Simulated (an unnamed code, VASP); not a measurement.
# SnO2 in VASP and in the unnamed code

Contents of INCAR:

```
PREC = Accurate
ENCUT = 520
EDIFF = 1E-6
ISMEAR = 0
SIGMA = 0.05
LREAL = False
LASPH = True
NELM = 60
ALGO = Normal
ISIF = 2
LWAVE = False
LCHARG = False
GGA = PS
NBANDS = 20
```

File KPOINTS:

```
Automatic mesh
0
Gamma
  10 10 10
```

POSCAR

```
SnO2
1.0
    0.0000000000      2.5760104125      2.5760104125
    2.5760104125      0.0000000000      2.5760104125
    2.5760104125      2.5760104125      0.0000000000
Sn O
1 2
Direct
    0.0000000000      0.0000000000      0.0000000000
    0.2500000000      0.2500000000      0.2500000000
    0.7500000000      0.7500000000      0.7500000000
```

Input for the unnamed code:

```yaml
crystal:
  lattice:
    - [0.0, 2.5760104125, 2.5760104125]
    - [2.5760104125, 0.0, 2.5760104125]
    - [2.5760104125, 2.5760104125, 0.0]
  atoms:
    - { symbol: Sn, position: [0.0, 0.0, 0.0] }
    - { symbol: O, position: [0.25, 0.25, 0.25] }
    - { symbol: O, position: [0.75, 0.75, 0.75] }
basis:
  ecutwfc: 420
  ecutrho_ratio: 4
kpoints:
  mp_grid: { grid: [10, 10, 10] }
hamiltonian:
  xc: pbesol
scf:
  occupations: { method: gaussian, width: 0.05 }
output:
  forces: true
  stress: true
  eigenvalues: true
```

Alike in both runs: task single point; functional PBEsol; k mesh 10 × 10 × 10; occupations gaussian, width 0.05 eV; no spin polarisation.

|  | VASP | unnamed code |
| --- | --- | --- |
| version | VASP 6.6.1 | unnamed code |
| potentials or method | VASP PAW PBE potentials, release 64 (Sn_d, O) | scalar-relativistic, plane waves, PAW |
| plane-wave cutoff (eV) | 520 | 420 |
| valence electrons in the cell | 26 | 26 |

|  | VASP | unnamed code | unnamed code less VASP |
| --- | --- | --- | --- |
| gap on the k mesh at the Fermi level (eV) | none | none | - |
| pressure (GPa) | -6.9 | -7.4 | -0.52 |

VASP's potentials were made for PBE, not for PBEsol. A gap of «none» marks a metal or a gap that the smearing closes.

Run times:

|  | VASP | unnamed code |
| --- | --- | --- |
| wall time | not given | 0.67 s |
| run on | 1 core | 4 threads |
| processor | Intel Xeon Platinum 8559C (Emerald Rapids) | not recorded |
| launch command | `mpirun -np 1 vasp_std > vasp.out` | `dft run input.yaml --threads 4 --pin off --max-ram 4096MiB --backend cpu --events-out ev --progress --plain --runs-dir out` |

Each time is that of a single run on a host shared with other jobs, which can slow it. A run may also have computed things that aren't shown. The unnamed code was a development build.
